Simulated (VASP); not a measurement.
# Ag in VASP: notebook

Runs on Ag. Level: PBE. Tasks: single point, relaxation of the atoms.

Everything below comes from runs of VASP 6.6.1. Logs are shortened: lines on timing, memory, paths and dates and some standing lists are left out, and cuts for length are marked.

## 1. The cell of the first run

The cell holds a slab with vacuum, 5 atoms: a = 2.933 Å, b = 2.933 Å, c = 24.578 Å, α = 90.00°, β = 90.00°, γ = 120.00°.

## 2. Single point, PBE

The input, INCAR:

```
SYSTEM = Ag
ALGO = Normal
DIPOL = 0.5 0.5 0.500
EDIFF = 1E-6
ENCUT = 400
GGA = PE
GGA_COMPAT = .FALSE.
IDIPOL = 3
ISIF = 2
ISMEAR = 0
LASPH = .TRUE.
LCHARG = .TRUE.
LDIPOL = .TRUE.
LELF = .TRUE.
LREAL = .FALSE.
LVACPOTAV = .TRUE.
LVHAR = .TRUE.
LWAVE = .FALSE.
NBANDS = 36
NELM = 120
NELMDL = -8
PREC = Accurate
SIGMA = 0.1
```

The input, KPOINTS:

```
k-points
0
G
  12 12 1
  0 0 0
```

The input, POSCAR:

```
Ag
1.0
    2.9327241206      0.0000000000      0.0000000000
   -1.4663620603      2.5398135908      0.0000000000
    0.0000000000      0.0000000000     24.5782368693
Ag
5
Direct
    0.6666666667      0.3333333333      0.3059259270
    0.3333333333      0.6666666667      0.4035754197
    0.0000000000      0.0000000000      0.4999999999
    0.6666666667      0.3333333333      0.5964245801
    0.3333333333      0.6666666667      0.6940740732
```

Potentials or basis: VASP PAW PBE potentials, release 64 (Ag).

On the command line:

```sh
cat potpaw_PBE.64/Ag/POTCAR > POTCAR
mpirun -np 1 vasp_std > vasp.out
```

OUTCAR:

```text
SYSTEM = Ag
   EDIFF = 1E-6
   ENCUT = 400
   GGA = PE
   ISIF = 2
   ISMEAR = 0
   LASPH = .TRUE.
   LREAL = .FALSE.
   NELM = 120
   NELMDL = -8
   PREC = Accurate

 ion  position               nearest neighbor table
   1  0.667  0.333  0.306-   2 2.94   2 2.94   2 2.94
   2  0.333  0.667  0.404-   3 2.91   3 2.91   3 2.91   1 2.94   1 2.94   1 2.94
   3  0.000  0.000  0.500-   2 2.91   4 2.91   4 2.91   2 2.91   4 2.91   2 2.91
   4  0.667  0.333  0.596-   3 2.91   3 2.91   3 2.91   5 2.94   5 2.94   5 2.94
   5  0.333  0.667  0.694-   4 2.94   4 2.94   4 2.94

  LATTYP: Found a hexagonal cell.
 ALAT       =     2.9327241206
 C/A-ratio  =     8.3806849395

  Lattice vectors:

 A1 = (   2.9327241206,   0.0000000000,   0.0000000000)
 A2 = (  -1.4663620603,   2.5398135908,   0.0000000000)
 A3 = (   0.0000000000,   0.0000000000,  24.5782368693)

Analysis of symmetry for initial positions (statically):
=====================================================================
 Subroutine PRICEL returns:
 Original cell was already a primitive cell.

 Routine SETGRP: Setting up the symmetry group for a
 hexagonal supercell.

 Subroutine GETGRP returns: Found 12 space group operations
 (whereof 12 operations were pure point group operations)
 out of a pool of 24 trial point group operations.

The static configuration has the point symmetry D_3d.

Analysis of symmetry for dynamics (positions and initial velocities):
=====================================================================
 Subroutine PRICEL returns:
 Original cell was already a primitive cell.

 Routine SETGRP: Setting up the symmetry group for a
 hexagonal supercell.

 Subroutine GETGRP returns: Found 12 space group operations
 (whereof 12 operations were pure point group operations)
 out of a pool of 24 trial point group operations.

The dynamic configuration has the point symmetry D_3d.

 Subroutine INISYM returns: Found 12 space group operations
 (whereof 12 operations are pure point group operations),
 and found     1 'primitive' translations

----------------------------------------------------------------------------------------

                                     Primitive cell

  volume of cell :     183.0728

  direct lattice vectors                    reciprocal lattice vectors
     2.932724121  0.000000000  0.000000000     0.340979908  0.196864842  0.000000000
    -1.466362060  2.539813591  0.000000000     0.000000000  0.393729683  0.000000000
     0.000000000  0.000000000 24.578236869     0.000000000  0.000000000  0.040686401

  length of vectors
     2.932724121  2.932724121 24.578236869     0.393729683  0.393729683  0.040686401

  position of ions in fractional coordinates (direct lattice)
     0.666666667  0.333333333  0.305925927
     0.333333333  0.666666667  0.403575420
     0.000000000  0.000000000  0.500000000
     0.666666667  0.333333333  0.596424580
     0.333333333  0.666666667  0.694074073

  ion indices of the primitive-cell ions
   primitive index   ion index
                 1           1
                 2           2
                 3           3
                 4           4
                 5           5

----------------------------------------------------------------------------------------

 KPOINTS: k-points

Automatic generation of k-mesh.
 Grid dimensions read from file:
 generate k-points for:   12   12    1

 Generating k-lattice:

  Cartesian coordinates                     Fractional coordinates (reciprocal lattice)
     0.028414992  0.016405403  0.000000000     0.083333333 -0.000000000  0.000000000
     0.000000000  0.032810807  0.000000000     0.000000000  0.083333333  0.000000000
     0.000000000  0.000000000  0.040686401     0.000000000  0.000000000  1.000000000

  Length of vectors
     0.032810807  0.032810807  0.040686401

  Shift w.r.t. Gamma in fractional coordinates (k-lattice)
     0.000000000  0.000000000  0.000000000

 Subroutine IBZKPT returns following result:
 ===========================================

 Found     19 irreducible k-points:

 Following reciprocal coordinates:
            Coordinates               Weight
  0.000000  0.000000  0.000000      1.000000
  0.083333  0.000000  0.000000      6.000000
  0.166667 -0.000000  0.000000      6.000000
  0.250000  0.000000  0.000000      6.000000
  0.333333  0.000000  0.000000      6.000000
  0.416667  0.000000  0.000000      6.000000
[... 11 lines left out ...]
  0.333333  0.250000  0.000000     12.000000
  0.333333  0.333333  0.000000      2.000000
   k-points           NKPTS =     19   k-points in BZ     NKDIM =     19   number of bands    NBANDS=     36
   number of dos      NEDOS =    301   number of ions     NIONS =      5
   total plane-waves  NPLWV =  64000
   dimension x,y,z NGX =    20 NGY =   20 NGZ =  160
   dimension x,y,z NGXF=    40 NGYF=   40 NGZF=  320
   ions per type =               5
   NGX,Y,Z   is equivalent  to a cutoff of  11.34, 11.34, 10.82 a.u.
   NGXF,Y,Z  is equivalent  to a cutoff of  22.67, 22.67, 21.64 a.u.
 SYSTEM =  Ag
   PREC   = accura    normal or accurate (medium, high low for compatibility)
   ISTART =      0    job   : 0-new  1-cont  2-samecut
   ICHARG =      2    charge: 1-file 2-atom 10-const
   ISPIN  =      1    spin polarized calculation?
   LNONCOLLINEAR =      F non collinear calculations
   LSORBIT =      F    spin-orbit coupling
   LASPH  =      T    aspherical Exc in radial PAW
   ENCUT  =  400.0 eV  29.40 Ry    5.42 a.u.   4.78  4.78 40.08*2*pi/ulx,y,z
   NELM   =    120;   NELMIN=  2; NELMDL= -8     # of ELM steps
   EDIFF  = 0.1E-05   stopping-criterion for ELM
   LREAL  =      F    real-space projection
   EDIFFG = 0.1E-04   stopping-criterion for IOM
   NSW    =      0    number of steps for IOM
   IBRION =     -1    ionic relax: 0-MD 1-quasi-New 2-CG
   NFREE  =      0    steps in history (QN), initial steepest desc. (CG)
   ISIF   =      2    stress and relaxation
   ISYM   =      2    0-nonsym 1-usesym 2-fastsym
   POTIM  = 0.5000    time-step for ionic-motion
   TEBEG  =    0.0;   TEEND  =   0.0 temperature during run
   PSTRESS=    0.0 pullay stress
   NELECT =      55.0000    total number of electrons
   NUPDOWN=      -1.0000    fix difference up-down
   EMIN   =  10.00;   EMAX   =-10.00  energy-range for DOS
   EFERMI =   0.00;   METHOD = LEGACY
   ISMEAR =     0;   SIGMA  =   0.10  broadening in eV -4-tet -1-fermi 0-gaus
   EFERMI_NEDOS =   21; number of points for ismear=-14 and -15
   IALGO  =     38    algorithm
   IMIX   =      4    mixing-type and parameters
     AMIX     =   0.40;   BMIX     =  1.00
     AMIX_MAG =   1.60;   BMIX_MAG =  1.00
  volume/ion in A,a.u.               =      36.61       247.09
  Fermi-wavevector in a.u.,A,eV,Ry     =   1.096447  2.071985 16.356882  1.202197
  Thomas-Fermi vector in A             =   2.232790
   LORBIT       =      0    0 simple, 1 ext, 2 COOP (PROOUT), +10 PAW based schemes
   GGA     = PE    functional components
   LHFCALC =     F    Hartree Fock is set to
   AEXX    =    0.0000 exact exchange contribution
   IVDW    =     0    specifies the selected vdW correction
   LEPSILON=     F    determine dielectric tensor
   LRPA    =     F    only Hartree local field effects (RPA)
 non-spin polarized calculation
 Gauss-broadening in eV      SIGMA  =   0.10
  energy-cutoff  :      400.00
  volume of cell :      183.07
 maximum number of plane-waves:      3360
 NGX is ok and might be reduce to    20

 number of electron      54.9999989 magnetization

 dipolmoment           0.000000      0.000000      0.000000 electrons x Angstroem

 Free energy of the ion-electron system (eV)
  ---------------------------------------------------
  ext. energy  EPLUGINS =         0.00000000
  ---------------------------------------------------
  free energy    TOTEN  =       -12.88223123 eV

  energy without entropy =      -12.87336340  energy(sigma->0) =      -12.87779732

 E-fermi :   1.5558     XC(G=0):  -6.4765

 val. band max:        1.4896061281   @ k =   0.2500   0.0833   0.0000
 cond. band min:       1.6128160716   @ k =   0.5000   0.0000   0.0000
 fundamental gap:      0.1232099435
 Fermi energy:         1.5558113222

 k-point     1 :       0.0000    0.0000    0.0000
  band No.  band energies     occupation
      1      -5.6514      2.00000
      2      -5.0075      2.00000
      3      -4.5157      2.00000
      4      -4.3395      2.00000
      5      -4.3342      2.00000
      6      -3.0815      2.00000
[... 28 lines left out ...]
     35       7.8128      0.00000
     36       8.2290      0.00000

 k-point     2 :       0.0833    0.0000    0.0000
  band No.  band energies     occupation
      1      -5.4697      2.00000
      2      -4.8341      2.00000
      3      -4.3979      2.00000
      4      -4.2152      2.00000
      5      -4.1811      2.00000
      6      -3.2145      2.00000
[... 28 lines left out ...]
     35       7.9690      0.00000
     36       8.3735      0.00000

 k-point     3 :       0.1667   -0.0000    0.0000
  band No.  band energies     occupation
      1      -4.9756      2.00000
      2      -4.4025      2.00000
      3      -4.1312      2.00000
      4      -3.9448      2.00000
      5      -3.8101      2.00000
      6      -3.4342      2.00000
[... 28 lines left out ...]
     35       8.4429      0.00000
     36       8.8095      0.00000
[... 547 lines left out ...]
 k-point    18 :       0.3333    0.2500    0.0000
  band No.  band energies     occupation
      1      -4.0679      2.00000
      2      -3.9235      2.00000
      3      -3.7940      2.00000
      4      -3.7279      2.00000
      5      -3.6532      2.00000
      6      -3.5575      2.00000
[... 28 lines left out ...]
     35       7.7185      0.00000
     36       8.4051      0.00000

 k-point    19 :       0.3333    0.3333    0.0000
  band No.  band energies     occupation
      1      -3.8777      2.00000
      2      -3.8605      2.00000
      3      -3.8605      2.00000
      4      -3.6239      2.00000
      5      -3.5587      2.00000
      6      -3.5587      2.00000
[... 28 lines left out ...]
     35       7.7157      0.00000
     36       7.9500      0.00000

------------------------ aborting loop because EDIFF is reached ----------------------------------------

  FORCE on cell =-STRESS in cart. coord.  units (eV):
  Direction    XX          YY          ZZ          XY          YZ          ZX
  --------------------------------------------------------------------------------------
  -------------------------------------------------------------------------------------
  Total       -0.9959659     -0.9959659     -0.2342304      0.0000000      0.0000000      0.0000000
  in kB       -8.7162817     -8.7162817     -2.0498874      0.0000000      0.0000000      0.0000000
  external PRESSURE =      -6.4941503 kB  Pullay stress =       0.0000000 kB

 VOLUME and BASIS-vectors are now :
 -----------------------------------------------------------------------------
  energy-cutoff  :      400.00
  volume of cell :      183.07
      direct lattice vectors                 reciprocal lattice vectors
     2.932724121  0.000000000  0.000000000     0.340979908  0.196864842  0.000000000
    -1.466362060  2.539813591  0.000000000     0.000000000  0.393729683  0.000000000
     0.000000000  0.000000000 24.578236869     0.000000000  0.000000000  0.040686401

 POSITION                                       TOTAL-FORCE (eV/Angst)
 -----------------------------------------------------------------------------------
      1.46636      0.84660      7.51912         0.000000     -0.000000      0.000016
     -0.00000      1.69321      9.91917        -0.000000      0.000000     -0.000103
      0.00000      0.00000     12.28912         0.000000     -0.000000      0.000000
      1.46636      0.84660     14.65906         0.000000      0.000000      0.000103
     -0.00000      1.69321     17.05912        -0.000000     -0.000000     -0.000016
 -----------------------------------------------------------------------------------
    total drift:                               -0.000000      0.000000      0.000002

  FREE ENERGIE OF THE ION-ELECTRON SYSTEM (eV)
  ---------------------------------------------------
  free  energy   TOTEN  =       -12.8822312339 eV

  energy  without entropy=      -12.8733634034  energy(sigma->0) =      -12.87779732

 vacuum level on the upper side and lower side of the slab         6.001         6.001
```

It took 1.8 min on 1 thread of Intel Xeon 8481C, shared host; peak memory 0.27 GiB.

Results:

```yaml
Free_energy: -12.8822 eV
Band_gap_on_the_k_mesh: zero (an odd number of electrons rules out a gap without spin polarisation)
```

(Part 1 of 2 ends here.)

The gap in the log of VASP goes by the Fermi energy; the results here count the filled bands.